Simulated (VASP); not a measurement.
# Cs2SnI6 (Fm-3m) in VASP: a series of runs, part 2 of 2

VASP 6.6.1. The steps go on from the part before.

## (3) Single point, r2SCAN

POSCAR reads:

```
Cs2SnI6
1.0
    0.0000000000      5.9203882949      5.9203882949
    5.9203882949      0.0000000000      5.9203882949
    5.9203882949      5.9203882949      0.0000000000
Cs Sn I
2 1 6
Direct
    0.2500000000      0.2500000000      0.2500000000
    0.7500000000      0.7500000000      0.7500000000
    0.0000000000      0.0000000000      0.0000000000
    0.2436476537      0.7563523463      0.7563523463
    0.2436476537      0.7563523463      0.2436476537
    0.7563523463      0.2436476537      0.7563523463
    0.7563523463      0.2436476537      0.2436476537
    0.7563523463      0.7563523463      0.2436476537
    0.2436476537      0.2436476537      0.7563523463
```

INCAR.step1 reads:

```
PREC = Accurate
ENCUT = 550
ISMEAR = 0
SIGMA = 0.01
LREAL = F
LASPH = T
NELM = 120
NBANDS = 47
GGA = PE
ALGO = Normal
EDIFF = 1E-5
LWAVE = T
LCHARG = F
GGA_COMPAT = F
```

INCAR.step2 reads:

```
PREC = Accurate
ENCUT = 550
EDIFF = 1E-6
ISMEAR = 0
SIGMA = 0.01
LREAL = F
LASPH = T
NELM = 120
ALGO = Normal
ISIF = 2
LWAVE = F
LCHARG = T
METAGGA = R2SCAN
LMIXTAU = T
LELF = T
LVHAR = T
NBANDS = 47
ISTART = 1
GGA_COMPAT = F
```

KPOINTS reads:

```
Automatic mesh
0
Gamma
  4 4 4
```

Potentials or basis: VASP PAW PBE potentials, release 64 (Cs_sv, Sn_d, I).

The run is started by

```bash
> cat potpaw_PBE.64/Cs_sv/POTCAR potpaw_PBE.64/Sn_d/POTCAR potpaw_PBE.64/I/POTCAR > POTCAR
> cp INCAR.step1 INCAR
> mpirun -np 1 vasp_std > vasp.out
> cp INCAR.step2 INCAR
> mpirun -np 1 vasp_std > vasp.out
```

OUTCAR:

```text
PREC = Accurate
   ENCUT = 550
   EDIFF = 1E-6
   ISMEAR = 0
   LREAL = F
   LASPH = T
   NELM = 120
   ISIF = 2
   METAGGA = R2SCAN
   ISTART = 1

 ion  position               nearest neighbor table
   1  0.250  0.250  0.250-
   2  0.750  0.750  0.750-
   3  0.000  0.000  0.000-   4 2.88   5 2.88   6 2.88   7 2.88   8 2.88   9 2.88
   4  0.244  0.756  0.756-   3 2.88
   5  0.244  0.756  0.244-   3 2.88
   6  0.756  0.244  0.756-   3 2.88
   7  0.756  0.244  0.244-   3 2.88
   8  0.756  0.756  0.244-   3 2.88
   9  0.244  0.244  0.756-   3 2.88
[... 594 lines left out ...]
  Total       -0.0078108     -0.0078108     -0.0078108     -0.0000000      0.0000000     -0.0000000
  in kB       -0.0301525     -0.0301525     -0.0301525     -0.0000000      0.0000000     -0.0000000
  external PRESSURE =      -0.0301525 kB  Pullay stress =       0.0000000 kB

 VOLUME and BASIS-vectors are now :
 -----------------------------------------------------------------------------
  energy-cutoff  :      550.00
  volume of cell :      415.03
      direct lattice vectors                 reciprocal lattice vectors
     0.000000000  5.920388295  5.920388295    -0.084453920  0.084453920  0.084453920
     5.920388295  0.000000000  5.920388295     0.084453920 -0.084453920  0.084453920
     5.920388295  5.920388295  0.000000000     0.084453920  0.084453920 -0.084453920

 POSITION                                       TOTAL-FORCE (eV/Angst)
 -----------------------------------------------------------------------------------
      2.96019      2.96019      2.96019        -0.000000     -0.000000     -0.000000
      8.88058      8.88058      8.88058        -0.000000     -0.000000      0.000000
      0.00000      0.00000      0.00000         0.000000     -0.000000      0.000000
      8.95580      5.92039      5.92039        -0.001062     -0.000000      0.000000
      5.92039      2.88498      5.92039         0.000000      0.001062      0.000000
      5.92039      8.95580      5.92039         0.000000     -0.001062      0.000000
      2.88498      5.92039      5.92039         0.001062     -0.000000      0.000000
      5.92039      5.92039      8.95580         0.000000     -0.000000     -0.001062
      5.92039      5.92039      2.88498         0.000000     -0.000000      0.001062
 -----------------------------------------------------------------------------------
    total drift:                               -0.000000      0.000000      0.000000

  FREE ENERGIE OF THE ION-ELECTRON SYSTEM (eV)
  ---------------------------------------------------
  free  energy   TOTEN  =      -231.7877975863 eV

  energy  without entropy=     -231.7877975863  energy(sigma->0) =     -231.78779759
```

OUTCAR.step1:

```text
PREC = Accurate
   ENCUT = 550
   ISMEAR = 0
   LREAL = F
[... 629 lines left out ...]
      5.92039      8.95580      5.92039        -0.000000     -0.115734      0.000000
      2.88498      5.92039      5.92039         0.115734      0.000000      0.000000
      5.92039      5.92039      8.95580        -0.000000      0.000000     -0.115734
      5.92039      5.92039      2.88498        -0.000000      0.000000      0.115734
 -----------------------------------------------------------------------------------
    total drift:                               -0.000000      0.000000      0.000000

  FREE ENERGIE OF THE ION-ELECTRON SYSTEM (eV)
  ---------------------------------------------------
  free  energy   TOTEN  =       -22.9466081689 eV

  energy  without entropy=      -22.9466081689  energy(sigma->0) =      -22.94660817
```

OSZICAR.step1:

```text
N       E                     dE             d eps       ncg     rms          rms(c)
DAV:   1     0.586808583659E+03    0.58681E+03   -0.29772E+04   760   0.141E+03
DAV:   2     0.489970835091E+02   -0.53781E+03   -0.51788E+03   932   0.271E+02
DAV:   3    -0.206763302040E+02   -0.69673E+02   -0.69335E+02   883   0.114E+02
DAV:   4    -0.233636460542E+02   -0.26873E+01   -0.26823E+01   944   0.271E+01
DAV:   5    -0.234650679176E+02   -0.10142E+00   -0.10140E+00  1059   0.492E+00    0.693E+00
DAV:   6    -0.229973742517E+02    0.46769E+00   -0.66931E-01   994   0.526E+00    0.486E+00
DAV:   7    -0.229416934521E+02    0.55681E-01   -0.48058E-01  1059   0.264E+00    0.135E+00
DAV:   8    -0.229434040443E+02   -0.17106E-02   -0.36873E-02  1003   0.114E+00    0.622E-01
DAV:   9    -0.229462300689E+02   -0.28260E-02   -0.55488E-03   870   0.334E-01    0.108E-01
DAV:  10    -0.229463549537E+02   -0.12488E-03   -0.33331E-04   928   0.741E-02    0.527E-02
DAV:  11    -0.229465891662E+02   -0.23421E-03   -0.27064E-04   901   0.736E-02    0.134E-02
DAV:  12    -0.229466041360E+02   -0.14970E-04   -0.23071E-05   754   0.199E-02    0.114E-02
DAV:  13    -0.229466081689E+02   -0.40329E-05   -0.68288E-06   645   0.100E-02
   1 F= -.22946608E+02 E0= -.22946608E+02  d E =-.780364E-21
```

Run time: 7.9 min. Hardware: 1 thread of Intel Xeon 6975P-C (Granite Rapids), shared host; peak memory 0.72 GiB.

Results:

| Quantity | Value |
| --- | --- |
| Free energy | -231.7878 eV |
| Pressure | 0.0 GPa |
| Band gap on the k mesh | 0.46 eV |

Levels at points of the mesh, in eV from the valence-band top:
```csv
k point,band 35,band 36,band 37,band 38,band 39,band 40
"(0.00, 0.00, 0.00)",0.00,0.00,0.00,0.46,4.52,4.52
"(0.50, 0.00, 0.00)",-0.33,-0.27,-0.27,1.34,3.96,5.49
"(0.50, 0.50, 0.00)",-0.67,-0.64,-0.02,1.64,4.96,4.96
```

Caveat: semilocal functionals underestimate gaps, and a narrow one can read as zero; the PAW data sets were made with another functional, which shifts forces and pressure a little; spin-orbit coupling is left out, which moves the levels of the heavy elements. A k mesh can miss the band edges.

## (4) Single point, r2SCAN (47.50 Å³/atom)

This run uses another cell than the first one, of 47.50 Å³/atom.

Changes to POSCAR since step 3:

```diff
@@ -2,5 +2,5 @@
 1.0
-    0.0000000000      5.9203882949      5.9203882949
-    5.9203882949      0.0000000000      5.9203882949
-    5.9203882949      5.9203882949      0.0000000000
+    0.0000000000      5.9790098132      5.9790098132
+    5.9790098132      0.0000000000      5.9790098132
+    5.9790098132      5.9790098132      0.0000000000
 Cs Sn I
```

INCAR.step1 reads:

```
SYSTEM = Cs2SnI6
ALGO = Normal
EDIFF = 1E-5
ENCUT = 550
GGA = PE
GGA_COMPAT = .FALSE.
ISMEAR = 0
LASPH = .TRUE.
LCHARG = .FALSE.
LREAL = .FALSE.
LWAVE = .TRUE.
NBANDS = 47
NELM = 120
PREC = Accurate
SIGMA = 0.01
```

INCAR.step2 reads:

```
SYSTEM = Cs2SnI6
ALGO = Normal
EDIFF = 1E-6
ENCUT = 550
GGA_COMPAT = .FALSE.
ISIF = 2
ISMEAR = 0
ISTART = 1
LASPH = .TRUE.
LCHARG = .FALSE.
LMIXTAU = .TRUE.
LREAL = .FALSE.
LWAVE = .FALSE.
METAGGA = R2SCAN
NBANDS = 47
NELM = 120
PREC = Accurate
SIGMA = 0.01
```

KPOINTS reads:

```
k-points
0
G
  4 4 4
  0 0 0
```

Potentials or basis: VASP PAW PBE potentials, release 64 (Cs_sv, Sn_d, I).

The run is started by

```bash
> cat potpaw_PBE.64/Cs_sv/POTCAR potpaw_PBE.64/Sn_d/POTCAR potpaw_PBE.64/I/POTCAR > POTCAR
> cp INCAR.step1 INCAR
> mpirun -np 1 vasp_std > vasp.out
> cp INCAR.step2 INCAR
> mpirun -np 1 vasp_std > vasp.out
```

OUTCAR:

```text
SYSTEM = Cs2SnI6
   EDIFF = 1E-6
   ENCUT = 550
   ISIF = 2
   ISMEAR = 0
   ISTART = 1
   LASPH = .TRUE.
   LREAL = .FALSE.
   METAGGA = R2SCAN
   NELM = 120
   PREC = Accurate

 ion  position               nearest neighbor table
   1  0.250  0.250  0.250-
   2  0.750  0.750  0.750-
   3  0.000  0.000  0.000-   4 2.91   5 2.91   6 2.91   7 2.91   8 2.91   9 2.91
   4  0.244  0.756  0.756-   3 2.91
   5  0.244  0.756  0.244-   3 2.91
   6  0.756  0.244  0.756-   3 2.91
   7  0.756  0.244  0.244-   3 2.91
   8  0.756  0.756  0.244-   3 2.91
   9  0.244  0.244  0.756-   3 2.91

[... 595 lines left out ...]
  in kB       -5.5393751     -5.5393751     -5.5393751      0.0000000      0.0000000      0.0000000
  external PRESSURE =      -5.5393751 kB  Pullay stress =       0.0000000 kB

 VOLUME and BASIS-vectors are now :
 -----------------------------------------------------------------------------
  energy-cutoff  :      550.00
  volume of cell :      427.48
      direct lattice vectors                 reciprocal lattice vectors
     0.000000000  5.979009813  5.979009813    -0.083625887  0.083625887  0.083625887
     5.979009813  0.000000000  5.979009813     0.083625887 -0.083625887  0.083625887
     5.979009813  5.979009813  0.000000000     0.083625887  0.083625887 -0.083625887

 POSITION                                       TOTAL-FORCE (eV/Angst)
 -----------------------------------------------------------------------------------
      2.98950      2.98950      2.98950        -0.000000     -0.000000     -0.000000
      8.96851      8.96851      8.96851         0.000000      0.000000      0.000000
      0.00000      0.00000      0.00000        -0.000000      0.000000      0.000000
      9.04448      5.97901      5.97901         0.154876      0.000000      0.000000
      5.97901      2.91354      5.97901         0.000000     -0.154876      0.000000
      5.97901      9.04448      5.97901         0.000000      0.154876      0.000000
      2.91354      5.97901      5.97901        -0.154876      0.000000      0.000000
      5.97901      5.97901      9.04448         0.000000      0.000000      0.154876
      5.97901      5.97901      2.91354         0.000000      0.000000     -0.154876
 -----------------------------------------------------------------------------------
    total drift:                               -0.000000      0.000000     -0.000000

  FREE ENERGIE OF THE ION-ELECTRON SYSTEM (eV)
  ---------------------------------------------------
  free  energy   TOTEN  =      -231.7672145561 eV

  energy  without entropy=     -231.7672145561  energy(sigma->0) =     -231.76721456
```

OUTCAR.step1:

```text
SYSTEM = Cs2SnI6
   EDIFF = 1E-5
   ENCUT = 550
   GGA = PE
   ISMEAR = 0
   LASPH = .TRUE.
   LREAL = .FALSE.
   NELM = 120
[... 628 lines left out ...]
      2.91354      5.97901      5.97901        -0.036316      0.000000      0.000000
      5.97901      5.97901      9.04448         0.000000      0.000000      0.036316
      5.97901      5.97901      2.91354         0.000000      0.000000     -0.036316
 -----------------------------------------------------------------------------------
    total drift:                               -0.000000      0.000000     -0.000000

  FREE ENERGIE OF THE ION-ELECTRON SYSTEM (eV)
  ---------------------------------------------------
  free  energy   TOTEN  =       -22.9755638427 eV

  energy  without entropy=      -22.9755638427  energy(sigma->0) =      -22.97556384
```

It took 10 min on 1 thread of Intel Xeon 6975P-C (Granite Rapids), shared host; peak memory 0.85 GiB.

Results:

| Quantity | Value |
| --- | --- |
| Free energy | -231.7672 eV |
| Pressure | -0.6 GPa |
| Largest force | 0.155 eV/Å |
| Band gap on the k mesh | 0.41 eV |

Forces on the atoms (eV/Å):
```
Cs   0.000  0.000  0.000
Cs   0.000  0.000  0.000
Sn   0.000  0.000  0.000
I    0.155  0.000  0.000
I    0.000 -0.155  0.000
I    0.000  0.155  0.000
I   -0.155  0.000  0.000
I    0.000  0.000  0.155
I    0.000  0.000 -0.155
```

Levels at points of the mesh, in eV from the valence-band top:
| k point | band 34 | band 35 | band 36 | band 37 | band 38 | band 39 | band 40 | band 41 |
| --- | --- | --- | --- | --- | --- | --- | --- | --- |
| (0.00, 0.00, 0.00) | -0.45 | 0.00 | 0.00 | 0.00 | 0.41 | 4.46 | 4.46 | 4.46 |
| (0.50, 0.00, 0.00) | -0.43 | -0.31 | -0.26 | -0.26 | 1.25 | 3.93 | 5.37 | 5.37 |
| (0.50, 0.50, 0.00) | -0.64 | -0.64 | -0.63 | -0.02 | 1.53 | 4.89 | 4.89 | 5.07 |

Caveat: semilocal functionals underestimate gaps, and a narrow one can read as zero; the PAW data sets were made with another functional, which shifts forces and pressure a little; spin-orbit coupling is left out, which moves the levels of the heavy elements. A k mesh can miss the band edges.
